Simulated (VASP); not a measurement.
# LaPSe4 (F-43m) in VASP: a series of runs, part 2 of 2

VASP 6.6.1. The steps go on from the part before.

**3. Relaxation of cell and atoms, PBE**

This run uses another cell than the first one, of 30.01 Å³/atom.

File INCAR:

```
ALGO     = Normal         # electronic algorithm
EDIFF    = 1E-7           # SCF threshold, eV
EDIFFG   = -0.08          # ionic threshold
ENCUT    = 500            # plane-wave cutoff, eV
GGA      = PE             # functional
GGA_COMPAT= False        
IBRION   = 2              # ionic algorithm
ISIF     = 3              # what is computed and relaxed
ISMEAR   = 0              # smearing method
LASPH    = True           # aspherical terms in the spheres
LCHARG   = False          # write CHGCAR
LMAXMIX  = 6              # l up to which the mixer works
LREAL    = False          # projectors in reciprocal space
LWAVE    = False          # write WAVECAR
NELM     = 200            # most SCF steps
NELMIN   = 4            
NSW      = 36             # ionic steps
PREC     = Accurate       # precision mode
SIGMA    = 0.15           # smearing width, eV
```

File KPOINTS:

```
k-points
0
Gamma
  3 3 3
```

File POSCAR:

```
LaPSe4
1.0
    0.0000000000      4.4817791600      4.4817791600
    4.4817791600      0.0000000000      4.4817791600
    4.4817791600      4.4817791600      0.0000000000
La P Se
1 1 4
Direct
    0.0000000000      0.0000000000      0.0000000000
    0.2500000000      0.2500000000      0.2500000000
    0.1249259700      0.6250246800      0.6250246800
    0.6250246800      0.6250246800      0.1249259700
    0.6250246800      0.6250246800      0.6250246800
    0.6250246800      0.1249259700      0.6250246800
```

Potentials or basis: VASP PAW PBE potentials, release 64 (La, P, Se).

The run is started by

```console
> cat potpaw_PBE.64/La/POTCAR potpaw_PBE.64/P/POTCAR potpaw_PBE.64/Se/POTCAR > POTCAR
> mpirun -np 1 vasp_std > vasp.out
```

OUTCAR:

```text
EDIFF = 1E-7
   EDIFFG = -0.08
   ENCUT = 500
   GGA = PE
   IBRION = 2
   ISIF = 3
   ISMEAR = 0
   LASPH = True
   LREAL = False
   NELM = 200
   NELMIN = 4
   NSW = 36
   PREC = Accurate

 ion  position               nearest neighbor table
   1  0.000  0.000  0.000-
   2  0.250  0.250  0.250-
   3  0.125  0.625  0.625-
   4  0.625  0.625  0.125-
   5  0.625  0.625  0.625-
   6  0.625  0.125  0.625-

  LATTYP: Found a face centered cubic cell.
 ALAT       =     8.9635583200

  Lattice vectors:

 A1 = (   0.0000000000,   4.4817791600,   4.4817791600)
 A2 = (   4.4817791600,   0.0000000000,   4.4817791600)
 A3 = (   4.4817791600,   4.4817791600,   0.0000000000)

Analysis of symmetry for initial positions (statically):
=====================================================================
 Subroutine PRICEL returns:
 Original cell was already a primitive cell.

 Routine SETGRP: Setting up the symmetry group for a
 face centered cubic supercell.

 Subroutine GETGRP returns: Found 24 space group operations
 (whereof 24 operations were pure point group operations)
 out of a pool of 48 trial point group operations.

The static configuration has the point symmetry T_d .

Analysis of symmetry for dynamics (positions and initial velocities):
=====================================================================
 Subroutine PRICEL returns:
 Original cell was already a primitive cell.

 Routine SETGRP: Setting up the symmetry group for a
 face centered cubic supercell.

 Subroutine GETGRP returns: Found 24 space group operations
 (whereof 24 operations were pure point group operations)
 out of a pool of 48 trial point group operations.

The dynamic configuration has the point symmetry T_d .

 Subroutine INISYM returns: Found 24 space group operations
 (whereof 24 operations are pure point group operations),
 and found     1 'primitive' translations

----------------------------------------------------------------------------------------

                                     Primitive cell

  volume of cell :     180.0451

  direct lattice vectors                    reciprocal lattice vectors
     0.000000000  4.481779160  4.481779160    -0.111562837  0.111562837  0.111562837
     4.481779160  0.000000000  4.481779160     0.111562837 -0.111562837  0.111562837
     4.481779160  4.481779160  0.000000000     0.111562837  0.111562837 -0.111562837

  length of vectors
     6.338192872  6.338192872  6.338192872     0.193232503  0.193232503  0.193232503

  position of ions in fractional coordinates (direct lattice)
     0.000000000  0.000000000  0.000000000
     0.250000000  0.250000000  0.250000000
     0.124925970  0.625024680  0.625024680
     0.625024680  0.625024680  0.124925970
     0.625024680  0.625024680  0.625024680
     0.625024680  0.124925970  0.625024680

  ion indices of the primitive-cell ions
   primitive index   ion index
                 1           1
                 2           2
                 3           3
                 4           4
                 5           5
                 6           6

----------------------------------------------------------------------------------------

 KPOINTS: k-points

Automatic generation of k-mesh.
 Grid dimensions read from file:
 generate k-points for:    3    3    3

 Generating k-lattice:

  Cartesian coordinates                     Fractional coordinates (reciprocal lattice)
    -0.037187612  0.037187612  0.037187612     0.333333333  0.000000000  0.000000000
     0.037187612 -0.037187612  0.037187612     0.000000000  0.333333333  0.000000000
     0.037187612  0.037187612 -0.037187612     0.000000000  0.000000000  0.333333333

  Length of vectors
     0.064410834  0.064410834  0.064410834

  Shift w.r.t. Gamma in fractional coordinates (k-lattice)
     0.000000000  0.000000000  0.000000000

 Subroutine IBZKPT returns following result:
 ===========================================

 Found      4 irreducible k-points:

 Following reciprocal coordinates:
            Coordinates               Weight
  0.000000  0.000000  0.000000      1.000000
  0.333333  0.000000  0.000000      8.000000
  0.333333  0.333333  0.000000      6.000000
 -0.333333  0.333333  0.000000     12.000000
   k-points           NKPTS =      4   k-points in BZ     NKDIM =      4   number of bands    NBANDS=     24
   number of dos      NEDOS =    301   number of ions     NIONS =      6
   total plane-waves  NPLWV = 110592
   dimension x,y,z NGX =    48 NGY =   48 NGZ =   48
   dimension x,y,z NGXF=    96 NGYF=   96 NGZF=   96
   ions per type =               1   1   4
   NGX,Y,Z   is equivalent  to a cutoff of  12.59, 12.59, 12.59 a.u.
   NGXF,Y,Z  is equivalent  to a cutoff of  25.18, 25.18, 25.18 a.u.
 SYSTEM =  unknown system
   PREC   = accura    normal or accurate (medium, high low for compatibility)
   ISTART =      0    job   : 0-new  1-cont  2-samecut
   ICHARG =      2    charge: 1-file 2-atom 10-const
   ISPIN  =      1    spin polarized calculation?
   LNONCOLLINEAR =      F non collinear calculations
   LSORBIT =      F    spin-orbit coupling
   LASPH  =      T    aspherical Exc in radial PAW
   ENCUT  =  500.0 eV  36.75 Ry    6.06 a.u.  11.56 11.56 11.56*2*pi/ulx,y,z
   NELM   =    200;   NELMIN=  4; NELMDL= -5     # of ELM steps
   EDIFF  = 0.1E-06   stopping-criterion for ELM
   LREAL  =      F    real-space projection
   EDIFFG = -.8E-01   stopping-criterion for IOM
   NSW    =     36    number of steps for IOM
   IBRION =      2    ionic relax: 0-MD 1-quasi-New 2-CG
   NFREE  =      1    steps in history (QN), initial steepest desc. (CG)
   ISIF   =      3    stress and relaxation
   ISYM   =      2    0-nonsym 1-usesym 2-fastsym
   POTIM  = 0.5000    time-step for ionic-motion
   TEBEG  =    0.0;   TEEND  =   0.0 temperature during run
   PSTRESS=    0.0 pullay stress
   NELECT =      40.0000    total number of electrons
   NUPDOWN=      -1.0000    fix difference up-down
   EMIN   =  10.00;   EMAX   =-10.00  energy-range for DOS
   EFERMI =   0.00;   METHOD = LEGACY
   ISMEAR =     0;   SIGMA  =   0.15  broadening in eV -4-tet -1-fermi 0-gaus
   EFERMI_NEDOS =   21; number of points for ismear=-14 and -15
   IALGO  =     38    algorithm
   IMIX   =      4    mixing-type and parameters
     AMIX     =   0.40;   BMIX     =  1.00
     AMIX_MAG =   1.60;   BMIX_MAG =  1.00
  volume/ion in A,a.u.               =      30.01       202.50
  Fermi-wavevector in a.u.,A,eV,Ry     =   0.991519  1.873699 13.376023  0.983110
  Thomas-Fermi vector in A             =   2.123266
   LORBIT       =      0    0 simple, 1 ext, 2 COOP (PROOUT), +10 PAW based schemes
   GGA     = PE    functional components
   LHFCALC =     F    Hartree Fock is set to
   AEXX    =    0.0000 exact exchange contribution
   IVDW    =     0    specifies the selected vdW correction
   LEPSILON=     F    determine dielectric tensor
   LRPA    =     F    only Hartree local field effects (RPA)
 conjugate gradient relaxation of ions
 non-spin polarized calculation
 Gauss-broadening in eV      SIGMA  =   0.15
  energy-cutoff  :      500.00
  volume of cell :      180.05
 maximum number of plane-waves:      4621
 NGX is ok and might be reduce to    48

--------------------------------------- Ionic step        1  -------------------------------------------

 number of electron      39.9999998 magnetization

 Free energy of the ion-electron system (eV)
  ---------------------------------------------------
  ext. energy  EPLUGINS =         0.00000000
  ---------------------------------------------------
  free energy    TOTEN  =       -22.77531087 eV

  energy without entropy =      -22.66949499  energy(sigma->0) =      -22.72240293

 E-fermi :   3.4616     XC(G=0):  -9.0445

 val. band max:        3.3276568328   @ k =   0.3333   0.3333   0.0000
 cond. band min:       3.4660393883   @ k =  -0.3333   0.3333   0.0000
 fundamental gap:      0.1383825555
 Fermi energy:         3.4615945634

 k-point     1 :       0.0000    0.0000    0.0000
  band No.  band energies     occupation
      1     -30.2322      2.00000
      2     -13.7886      2.00000
      3     -13.7886      2.00000
      4     -13.7886      2.00000
      5     -10.2444      2.00000
      6      -8.1953      2.00000
[... 254 lines left out ...]
  energy  without entropy=      -24.5540161937  energy(sigma->0) =      -24.60405454

--------------------------------------- Ionic step        5  -------------------------------------------

 number of electron      40.0000000 magnetization

 Free energy of the ion-electron system (eV)
  ---------------------------------------------------
  ext. energy  EPLUGINS =         0.00000000
  ---------------------------------------------------
  free energy    TOTEN  =       -24.65534178 eV

  energy without entropy =      -24.55325505  energy(sigma->0) =      -24.60429841

 E-fermi :   6.4307     XC(G=0): -10.3366

 val. band max:        6.3738873689   @ k =   0.3333   0.3333   0.0000
 cond. band min:       6.4821087006   @ k =   0.3333   0.3333   0.0000
 fundamental gap:      0.1082213318
 Fermi energy:         6.4306903203

 k-point     1 :       0.0000    0.0000    0.0000
  band No.  band energies     occupation
      1     -26.3768      2.00000
      2     -10.0986      2.00000
      3     -10.0986      2.00000
      4     -10.0986      2.00000
      5      -9.2143      2.00000
      6      -5.6144      2.00000
[... 130 lines left out ...]
  FREE ENERGIE OF THE ION-ELECTRON SYSTEM (eV)
  ---------------------------------------------------
  free  energy   TOTEN  =       -24.6553417786 eV

  energy  without entropy=      -24.5532550452  energy(sigma->0) =      -24.60429841

 reached required accuracy - stopping structural energy minimisation
```

It took 91 s on 1 thread of Intel Xeon 8481C, shared host; peak memory 0.36 GiB.

What came out:

* Free energy: -24.6553 eV
* Relaxed volume: 22.32 Å³/atom
* Relaxed cell: a = 5.743 Å, b = 5.743 Å, c = 5.743 Å, α = 60.00°, β = 60.00°, γ = 60.00°
* Space group after relaxing (to 0.1 Å): F-43m (No. 216)
* Energy gained by relaxing: 313.3 meV/atom
* Ionic steps: 5
* Pressure after relaxing: 0.1 GPa
* Band gap on the k mesh: zero (bands 20 and 21 overlap by 1.12 eV)

Step by step:
```
step  energy change (eV)  largest force (eV/Å)  pressure (GPa)  volume (Å³)
   1              0.0000                0.1895           -9.99       180.05
   2             -1.8672                0.2450           -0.72       135.55
   3             -1.8711                0.2391           -0.01       133.99
   4             -1.8788                0.0898            0.03       133.97
   5             -1.8800                0.0007            0.07       133.95
```

Final structure:
```
La P Se
1.0
     0.00000    4.06103    4.06103
     4.06103    0.00000    4.06103
     4.06103    4.06103    0.00000
La P Se
1 1 4
Direct
  0.00000 0.00000 0.00000
  0.25000 0.25000 0.25000
  0.13073 0.62309 0.62309
  0.62309 0.62309 0.13073
  0.62309 0.62309 0.62309
  0.62309 0.13073 0.62309
```

Levels at points of the mesh, in eV from the Fermi level:
```csv
k point,band 17,band 18,band 19,band 20,band 21,band 22
"(0.00, 0.00, 0.00)",-0.79,-0.79,1.04,1.04,1.04,2.08
```

Caveat: the k points lie up to 0.45 Å⁻¹ apart in the final cell, too coarse for converged energies and pressures of a metal; the volume moved by over 15 % at a fixed basis, so the end points are rough; spin-orbit coupling is left out, which moves the levels of the heavy elements.

**4. Relaxation of cell and atoms, PBE**

This run uses another cell than the first one, of 25.04 Å³/atom.

File INCAR:

```
PREC = Accurate ; ENCUT = 500
EDIFF = 1E-7 ; ISMEAR = 0
SIGMA = 0.15 ; LREAL = False
LASPH = True ; NELM = 200
ALGO = Normal ; ISIF = 3
LWAVE = False ; LCHARG = False
GGA = PE ; IBRION = 2
NSW = 36 ; EDIFFG = -0.08
GGA_COMPAT = False ; NELMIN = 4
LMAXMIX = 6
```

File KPOINTS:

```
Automatic mesh
0
Gamma
  3 3 3
```

File POSCAR:

```
LaPSe4
1.0
    0.0000000000      4.2194102000      4.2194102000
    4.2194102000      0.0000000000      4.2194102000
    4.2194102000      4.2194102000      0.0000000000
La P Se
1 1 4
Direct
    0.2500000000      0.2500000000      0.2500000000
    0.0000000000      0.0000000000      0.0000000000
    0.1237999800      0.6254000100      0.6254000100
    0.6254000100      0.6254000100      0.6254000100
    0.6254000100      0.1237999800      0.6254000100
    0.6254000100      0.6254000100      0.1237999800
```

The run is started by

```console
> cat potpaw_PBE.64/La/POTCAR potpaw_PBE.64/P/POTCAR potpaw_PBE.64/Se/POTCAR > POTCAR
> mpirun -np 1 vasp_std > vasp.out
```

It took 2.2 min on 1 thread of Intel Xeon 8481C, shared host; peak memory 0.35 GiB.

Results (log left out):

```yaml
Free_energy: -24.6535 eV
Relaxed_volume: 22.37 Å³/atom
Relaxed_cell: a = 5.747 Å, b = 5.747 Å, c = 5.747 Å, α = 60.00°, β = 60.00°, γ = 60.00°
Space_group_after_relaxing_to_0.1_Å: F-43m (No. 216)
Energy_gained_by_relaxing: 54.9 meV/atom
Ionic_steps: 5
Pressure_after_relaxing: -0.1 GPa
Largest_force_after_relaxing: 0.058 eV/Å
Band_gap_on_the_k_mesh: zero (bands 20 and 21 overlap by 1.12 eV)
```

Forces on the atoms (eV/Å):
```
La   0.000  0.000  0.000
P    0.000  0.000  0.000
Se   0.034 -0.034 -0.034
Se   0.034  0.034  0.034
Se  -0.034  0.034 -0.034
Se  -0.034 -0.034  0.034
```

Step by step:
| step | energy change (eV) | largest force (eV/Å) | pressure (GPa) | volume (Å³) |
| --- | --- | --- | --- | --- |
| 1 | 0.0000 | 0.2637 | -5.69 | 150.24 |
| 2 | -0.3197 | 0.1058 | 1.12 | 131.71 |
| 3 | -0.3268 | 0.1352 | 0.08 | 133.83 |
| 4 | -0.3267 | 0.1394 | -0.07 | 134.15 |
| 5 | -0.3291 | 0.0583 | -0.08 | 134.22 |

Final structure:
```
CELL_PARAMETERS angstrom
0.00000 4.06378 4.06378
4.06378 0.00000 4.06378
4.06378 4.06378 0.00000
ATOMIC_POSITIONS crystal
La 0.25000 0.25000 0.25000
P 0.00000 0.00000 0.00000
Se 0.12021 0.62660 0.62660
Se 0.62660 0.62660 0.62660
Se 0.62660 0.12021 0.62660
Se 0.62660 0.62660 0.12021
```

Levels at points of the mesh, in eV from the Fermi level:
| k point | band 17 | band 18 | band 19 | band 20 | band 21 | band 22 |
| --- | --- | --- | --- | --- | --- | --- |
| (0.00, 0.00, 0.00) | -0.79 | -0.79 | 1.05 | 1.05 | 1.05 | 2.08 |

Caveat: the k points lie up to 0.45 Å⁻¹ apart in the final cell, too coarse for converged energies and pressures of a metal; spin-orbit coupling is left out, which moves the levels of the heavy elements; the relaxation stopped at a loose force limit of 0.08 eV/Å, so its end isn't a converged minimum.

**5. Summary**

```csv
cell,gap on the mesh (eV),pressure (GPa),relaxed volume (Å³/atom)
"relaxed from a = 6.023 Å, angles 60.0°, 6 atoms, atomic positions A",none,0.0,22.34
"relaxed from a = 6.338 Å, angles 60.0°, 6 atoms, atomic positions B",none,0.1,22.32
"relaxed from a = 5.967 Å, angles 60.0°, 6 atoms, atomic positions C",none,-0.1,22.37
```

Alike in all rows: task relaxation of cell and atoms; level PBE; potentials or basis VASP PAW PBE potentials, release 64 (La, P, Se); no spin polarisation; k mesh 3 × 3 × 3; cutoff (eV) 500; smearing gaussian 0.15 eV.

Caveats: all runs use coarse meshes; spin-orbit coupling is left out, which moves the levels of the heavy elements; the volume moved by over 15 % at a fixed basis, so the end points are rough (at least some runs); the relaxation stopped at a loose force limit of 0.08 eV/Å, so its end isn't a converged minimum (at least some runs).

Absolute energies hang on the potentials; compare differences alone.

The gap in the log of VASP goes by the Fermi energy; the results here count the filled bands.